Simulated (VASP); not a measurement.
A run of VASP 6.6.1:

INCAR

```
PREC = Accurate
ENCUT = 520
EDIFF = 1E-7
ISMEAR = 0
SIGMA = 0.15
LREAL = False
LASPH = True
NELM = 100
ALGO = Normal
ISIF = 2
LWAVE = False
LCHARG = False
GGA = PS
NBANDS = 29
```

Contents of KPOINTS:

```
regular mesh
0
Gamma
  8 8 8
```

Contents of POSCAR:

```
CsHgBr3
1.0
    5.6257500000      0.0000000000      0.0000000000
    0.0000000000      5.6257500000      0.0000000000
    0.0000000000      0.0000000000      5.7700000000
Cs Hg Br
1 1 3
Direct
    0.0000000000      0.0000000000      0.0000000000
    0.5000000000      0.5000000000      0.5000000000
    0.0000000000      0.5000000000      0.5000000000
    0.5000000000      0.0000000000      0.5000000000
    0.5000000000      0.5000000000      0.0000000000
```

Potentials or basis: VASP PAW PBE potentials, release 64 (Cs_sv, Hg, Br).

Run with:

```sh
$ cat potpaw_PBE.64/Cs_sv/POTCAR potpaw_PBE.64/Hg/POTCAR potpaw_PBE.64/Br/POTCAR > POTCAR
$ mpirun -np 1 vasp_std > vasp.out
```

Hardware: 1 thread of Intel(R) Xeon(R) 6975P-C (Granite Rapids), with other jobs on the host.

Question: How long does it take, and how much memory?

Answer: It took 3.4 min on 1 thread of Intel(R) Xeon(R) 6975P-C (Granite Rapids), with other jobs on the host, peak memory 0.55 GiB. Counts: scf iterations 15, k points 75.
